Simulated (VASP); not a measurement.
In12Se12O (a cell with a defect), 25 atoms in the cell. The cell holds a defect, 25 atoms: a = 7.947 Å, b = 11.921 Å, c = 8.447 Å, α = 76.40°, β = 76.40°, γ = 60.00°. 

* Program: VASP 6.6.1
* Task: single point
* Functional: PBEsol
* Potentials or basis: VASP PAW PBE potentials, release 64 (In_d, Se, O)
* Cutoff: 520 eV
* k mesh: 1 × 1 × 1
* Occupations: fermi-dirac, width 0.01 eV
* Spin: no spin polarisation
* Dipole correction: no
* Charge: -2
* Further INCAR settings: ALGO = Normal; EDIFF = 1e-06; NBANDS = 135; NELECT = 236.0

Potentials or basis: VASP PAW PBE potentials, release 64 (In_d, Se, O).

Command:

```sh
$ cat potpaw_PBE.64/In_d/POTCAR potpaw_PBE.64/Se/POTCAR potpaw_PBE.64/O/POTCAR > POTCAR
$ mpirun -np 1 vasp_gam > vasp.out
```

Hardware: 1 thread of Intel Xeon 8481C (shared host).

**Question.** Estimate the wall time of this run.

**Answer.** Run time: 6 min on 1 thread of Intel Xeon 8481C, with other jobs on the host, peak memory 0.7 GiB. Counts: scf iterations 17, k points 1.
